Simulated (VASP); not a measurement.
# InAs (F-43m) in VASP: notebook

Runs on InAs. Level: LDA. Tasks: vibrations by perturbation theory.

Everything below comes from runs of VASP 6.6.1. Logs are shortened: lines on timing, memory, paths and dates and some standing lists are left out, and cuts for length are marked.

### Step 1. The cell of the first run

The structure is cubic, space group F-43m (No. 216). Conventional cell: a = 6.026 Å, b = 6.026 Å, c = 6.026 Å, α = 90.00°, β = 90.00°, γ = 90.00°. In (site symmetry -43m) has 4 As at 2.61 Å within 3.4 Å. As (site symmetry -43m) has 4 In at 2.61 Å within 3.4 Å.

### Step 2. Vibrations by perturbation theory, LDA (displacement of 0.002 Å)

Contents of INCAR:

```
PREC     = Accurate       # precision mode
ENCUT    = 520            # plane-wave cutoff, eV
EDIFF    = 1E-8           # SCF threshold, eV
ISMEAR   = -1             # smearing method
SIGMA    = 0.1            # smearing width, eV
LREAL    = False          # projectors in reciprocal space
LASPH    = True           # aspherical terms in the spheres
NELM     = 60             # most SCF steps
ALGO     = Normal         # electronic algorithm
ISIF     = 2              # what is computed and relaxed
LWAVE    = False          # write WAVECAR
LCHARG   = False          # write CHGCAR
GGA      = CA             # functional
NBANDS   = 16             # bands
IBRION   = 8              # ionic algorithm
NSW      = 1              # ionic steps
```

Contents of KPOINTS:

```
Automatic mesh
0
Gamma
  12 12 12
```

Contents of POSCAR:

```
InAs
1.0
    0.0000000000      3.0130149276      3.0130149276
    3.0130149276      0.0000000000      3.0130149276
    3.0130149276      3.0130149276      0.0000000000
In As
1 1
Direct
    0.0000000000      0.0000000000      0.0000000000
    0.7500000000      0.7500000000      0.7500000000
```

Potentials or basis: VASP PAW LDA potentials, release 64 (In_d, As).

Started as:

```sh
cat potpaw_LDA.64/In_d/POTCAR potpaw_LDA.64/As/POTCAR > POTCAR
mpirun -np 1 vasp_std > vasp.out
```

OUTCAR:

```text
PREC = Accurate
   ENCUT = 520
   EDIFF = 1E-8
   ISMEAR = -1
   LREAL = False
   LASPH = True
   NELM = 60
   ISIF = 2
   GGA = CA
   IBRION = 8
   NSW = 1

 ion  position               nearest neighbor table
   1  0.000  0.000  0.000-   2 2.61   2 2.61   2 2.61   2 2.61
   2  0.750  0.750  0.750-   1 2.61   1 2.61   1 2.61   1 2.61

  LATTYP: Found a face centered cubic cell.
 ALAT       =     6.0260298552

  Lattice vectors:

 A1 = (   0.0000000000,   3.0130149276,   3.0130149276)
 A2 = (   3.0130149276,   0.0000000000,   3.0130149276)
 A3 = (   3.0130149276,   3.0130149276,   0.0000000000)

Analysis of symmetry for initial positions (statically):
=====================================================================
 Subroutine PRICEL returns:
 Original cell was already a primitive cell.

 Routine SETGRP: Setting up the symmetry group for a
 face centered cubic supercell.

 Subroutine GETGRP returns: Found 24 space group operations
 (whereof 24 operations were pure point group operations)
 out of a pool of 48 trial point group operations.

The static configuration has the point symmetry T_d .

Analysis of symmetry for dynamics (positions and initial velocities):
=====================================================================
 Subroutine PRICEL returns:
 Original cell was already a primitive cell.

 Routine SETGRP: Setting up the symmetry group for a
 face centered cubic supercell.

 Subroutine GETGRP returns: Found 24 space group operations
 (whereof 24 operations were pure point group operations)
 out of a pool of 48 trial point group operations.

The dynamic configuration has the point symmetry T_d .

 Subroutine INISYM returns: Found 24 space group operations
 (whereof 24 operations are pure point group operations),
 and found     1 'primitive' translations

----------------------------------------------------------------------------------------

                                     Primitive cell

  volume of cell :      54.7059

  direct lattice vectors                    reciprocal lattice vectors
     0.000000000  3.013014928  3.013014928    -0.165946738  0.165946738  0.165946738
     3.013014928  0.000000000  3.013014928     0.165946738 -0.165946738  0.165946738
[... 611 lines left out ...]
  energy-cutoff  :      520.00
  volume of cell :       54.71
      direct lattice vectors                 reciprocal lattice vectors
     0.000000000  3.013014928  3.013014928    -0.165946738  0.165946738  0.165946738
     3.013014928  0.000000000  3.013014928     0.165946738 -0.165946738  0.165946738
     3.013014928  3.013014928  0.000000000     0.165946738  0.165946738 -0.165946738

 POSITION                                       TOTAL-FORCE (eV/Angst)
 -----------------------------------------------------------------------------------
      0.00000      0.00000      0.00000        -0.000000     -0.000000     -0.000000
      4.51952      4.51952      4.51952         0.000000      0.000000      0.000000
 -----------------------------------------------------------------------------------
    total drift:                                0.000000      0.000000      0.000000

  FREE ENERGIE OF THE ION-ELECTRON SYSTEM (eV)
  ---------------------------------------------------
  free  energy   TOTEN  =        -9.0301561251 eV

  energy  without entropy=       -9.0294194177  energy(sigma->0) =       -9.02978777

[... ionic steps 2 to 3 ...]

--------------------------------------- Ionic step        4  -------------------------------------------

------------------------ aborting loop because EDIFF is reached ----------------------------------------

[... ionic steps 5 to 6 ...]

--------------------------------------- Ionic step        7  -------------------------------------------

 Free energy of the ion-electron system (eV)
  ---------------------------------------------------
  ---------------------------------------------------
  free energy    TOTEN  =        -0.04616067 eV

  energy without entropy =       -0.04616067

------------------------ aborting loop because EDIFF is reached ----------------------------------------

 INTERNAL STRAIN TENSOR  FOR ION    2  DIRECTION 1   (eV/Angst):
 -----------------------------------------------------------------------------
    -0.00234  0.00000  0.00000
     0.00000  0.00224  7.79892
     0.00000  7.79892  0.00224

 INTERNAL STRAIN TENSOR FOR ION    2 for displacements in x,y,z  (eV/Angst):
          X           Y           Z          XY          YZ          ZX
  --------------------------------------------------------------------------------
  x     0.00000    -0.00000    -0.00000     0.00000     7.79892     0.00000
  y    -0.00000    -0.00000    -0.00000     0.00000     0.00000     7.79892
  z    -0.00000    -0.00000     0.00000     7.79892     0.00000     0.00000

 SECOND DERIVATIVES (NOT SYMMETRIZED)
 ------------------------------------
               1X          1Y          1Z          2X          2Y          2Z
  1X    -7.726945    0.000000    0.000000    7.726945    0.000000    0.000000
  1Y     0.000000   -7.726945    0.000000    0.000000    7.726945    0.000000
  1Z     0.000000    0.000000   -7.726945    0.000000    0.000000    7.726945
  2X     7.772679    0.000000    0.000000   -7.772679    0.000000    0.000000
  2Y     0.000000    7.772679    0.000000    0.000000   -7.772679    0.000000
  2Z     0.000000    0.000000    7.772679    0.000000    0.000000   -7.772679

 Eigenvectors and eigenvalues of the dynamical matrix
 ----------------------------------------------------

   1 f  =    6.465464 THz    40.623711 2PiTHz  215.664681 cm-1    26.739001 meV
             X         Y         Z           dx          dy          dz
      0.000000  0.000000  0.000000     0.627237   -0.005251    0.000224
      4.519522  4.519522  4.519522    -0.778783    0.006520   -0.000278
[... 21 lines left out ...]
   6 f/i=    0.009320 THz     0.058558 2PiTHz    0.310873 cm-1     0.038543 meV
             X         Y         Z           dx          dy          dz
      0.000000  0.000000  0.000000     0.542578   -0.556058    0.054360
      4.519522  4.519522  4.519522     0.436996   -0.447852    0.043782

--------------------------------------------------------------------------------------------------------

 ELASTIC MODULI CONTR FROM IONIC RELAXATION (kBar)
 Direction    XX          YY          ZZ          XY          YZ          ZX
 --------------------------------------------------------------------------------
 XX          -0.0000     -0.0000     -0.0000      0.0000     -0.0000      0.0000
 YY          -0.0000     -0.0000     -0.0000      0.0000      0.0000      0.0000
 ZZ          -0.0000     -0.0000     -0.0000     -0.0000      0.0000      0.0000
 XY           0.0000      0.0000     -0.0000   -226.7464     -0.0000      0.0000
 YZ          -0.0000      0.0000      0.0000     -0.0000   -226.7464     -0.0000
 ZX           0.0000      0.0000      0.0000      0.0000     -0.0000   -226.7464
 --------------------------------------------------------------------------------
```

OSZICAR:

```text
N       E                     dE             d eps       ncg     rms          rms(c)
DAV:   1     0.112375744008E+03    0.11238E+03   -0.82822E+03  2336   0.122E+03
DAV:   2    -0.157367572564E+01   -0.11395E+03   -0.10933E+03  2512   0.297E+02
DAV:   3    -0.914504887492E+01   -0.75714E+01   -0.75347E+01  2904   0.752E+01
DAV:   4    -0.933855997173E+01   -0.19351E+00   -0.19346E+00  2864   0.133E+01
[... 43 lines left out ...]
RMM:   9    -0.461605751022E-01   -0.66604E-06    0.52439E-08 17457   0.372E-04    0.828E-05
RMM:  10    -0.461606747652E-01   -0.99663E-07    0.14220E-07 18654   0.146E-04    0.747E-05
RMM:  11    -0.461606627794E-01    0.11986E-07   -0.18121E-07 19482   0.592E-05    0.223E-05
RMM:  12    -0.461606782963E-01   -0.15517E-07    0.36407E-08 18218   0.225E-05    0.839E-06
RMM:  13    -0.461606734922E-01    0.48042E-08   -0.42995E-08 18690   0.973E-06    0.167E-06
 Linear response finished
```

It took 20 min on 1 thread of Oxide Virtual Turin-like, shared host; peak memory 0.56 GiB.

What came out:

- Highest phonon frequency at Γ, LO-TO splitting left out: 216 cm⁻¹

Phonon frequencies in cm⁻¹ (negative: imaginary):
| q point | frequencies |
| --- | --- |
| (0.000, 0.000, 0.000) | 0 0 0 216 216 216 |

Caveat: the cell differs from its parent crystal (displacement of 0.002 Å); spin-orbit coupling is left out, which moves the levels of the heavy elements.

### Step 3. Vibrations by perturbation theory, LDA (27.90 Å³/atom)

This run uses another cell than the first one, of 27.90 Å³/atom.

Contents of INCAR:

```
PREC = Accurate
ENCUT = 520
EDIFF = 1E-8
ISMEAR = -1
SIGMA = 0.1
LREAL = False
LASPH = True
NELM = 80
ALGO = Normal
ISIF = 2
LWAVE = False
LCHARG = True
NBANDS = 16
IBRION = 8
NSW = 1
```

KPOINTS is that of step 2.

Contents of POSCAR:

```
InAs
1.0
    0.0000000000      3.0329692503      3.0329692503
    3.0329692503      0.0000000000      3.0329692503
    3.0329692503      3.0329692503      0.0000000000
In As
1 1
Direct
    0.0000000000      0.0000000000      0.0000000000
    0.7500000000      0.7500000000      0.7500000000
```

Potentials or basis: VASP PAW LDA potentials, release 64 (In_d, As).

Started as:

```sh
cat potpaw_LDA.64/In_d/POTCAR potpaw_LDA.64/As/POTCAR > POTCAR
mpirun -np 1 vasp_std > vasp.out
```

OUTCAR:

```text
PREC = Accurate
   ENCUT = 520
   EDIFF = 1E-8
   ISMEAR = -1
   LREAL = False
   LASPH = True
   NELM = 80
   ISIF = 2
   IBRION = 8
   NSW = 1

 ion  position               nearest neighbor table
   1  0.000  0.000  0.000-   2 2.63   2 2.63   2 2.63   2 2.63
   2  0.750  0.750  0.750-   1 2.63   1 2.63   1 2.63   1 2.63

  LATTYP: Found a face centered cubic cell.
 ALAT       =     6.0659385006

  Lattice vectors:

[... 710 lines left out ...]
               1X          1Y          1Z          2X          2Y          2Z
  1X    -7.348338    0.000000    0.000000    7.348338    0.000000    0.000000
  1Y     0.000000   -7.348338    0.000000    0.000000    7.348338    0.000000
  1Z     0.000000    0.000000   -7.348338    0.000000    0.000000    7.348338
  2X     7.370085    0.000000    0.000000   -7.370085    0.000000    0.000000
  2Y     0.000000    7.370085    0.000000    0.000000   -7.370085    0.000000
  2Z     0.000000    0.000000    7.370085    0.000000    0.000000   -7.370085

 Eigenvectors and eigenvalues of the dynamical matrix
 ----------------------------------------------------

   1 f  =    6.299444 THz    39.580574 2PiTHz  210.126832 cm-1    26.052395 meV
             X         Y         Z           dx          dy          dz
      0.000000  0.000000  0.000000     0.618137    0.109813    0.002187
      4.549454  4.549454  4.549454    -0.766355   -0.136144   -0.002711
[... 21 lines left out ...]
   6 f/i=    0.004548 THz     0.028579 2PiTHz    0.151719 cm-1     0.018811 meV
             X         Y         Z           dx          dy          dz
      0.000000  0.000000  0.000000    -0.045686    0.193857   -0.752446
      4.549454  4.549454  4.549454    -0.036850    0.156363   -0.606918

--------------------------------------------------------------------------------------------------------

 ELASTIC MODULI CONTR FROM IONIC RELAXATION (kBar)
 Direction    XX          YY          ZZ          XY          YZ          ZX
 --------------------------------------------------------------------------------
 XX          -0.0000      0.0000      0.0000      0.0000     -0.0000     -0.0000
 YY           0.0000     -0.0000      0.0000      0.0000      0.0000     -0.0000
 ZZ           0.0000      0.0000     -0.0000     -0.0000      0.0000     -0.0000
 XY           0.0000      0.0000     -0.0000   -190.9676     -0.0000      0.0000
 YZ          -0.0000      0.0000      0.0000     -0.0000   -190.9676      0.0000
 ZX          -0.0000     -0.0000     -0.0000      0.0000      0.0000   -190.9676
 --------------------------------------------------------------------------------
```

OSZICAR:

```text
N       E                     dE             d eps       ncg     rms          rms(c)
DAV:   1     0.111376191196E+03    0.11138E+03   -0.83403E+03  2320   0.120E+03
DAV:   2    -0.169068521165E+01   -0.11307E+03   -0.10860E+03  2536   0.295E+02
DAV:   3    -0.913388441056E+01   -0.74432E+01   -0.74075E+01  2952   0.742E+01
DAV:   4    -0.932754000587E+01   -0.19366E+00   -0.19360E+00  2896   0.133E+01
[... 46 lines left out ...]
RMM:   9    -0.461287424863E-01   -0.65845E-06    0.54331E-08 17676   0.357E-04    0.789E-05
RMM:  10    -0.461288234718E-01   -0.80986E-07    0.10724E-07 18741   0.139E-04    0.634E-05
RMM:  11    -0.461288149747E-01    0.84970E-08   -0.15938E-07 19538   0.572E-05    0.178E-05
RMM:  12    -0.461288328242E-01   -0.17849E-07    0.41347E-08 18251   0.216E-05    0.609E-06
RMM:  13    -0.461288278695E-01    0.49547E-08   -0.37248E-08 18464   0.984E-06    0.198E-06
 Linear response finished
```

Run time: 20 min. Hardware: 1 thread of Oxide Virtual Turin-like, shared host; peak memory 0.58 GiB.

Results:

- Highest phonon frequency at Γ, LO-TO splitting left out: 210 cm⁻¹

Phonon frequencies in cm⁻¹ (negative: imaginary):
| q point | frequencies |
| --- | --- |
| (0.000, 0.000, 0.000) | 0 0 0 210 210 210 |

Caveat: spin-orbit coupling is left out, which moves the levels of the heavy elements.

(Continued in part 2 of 2.)
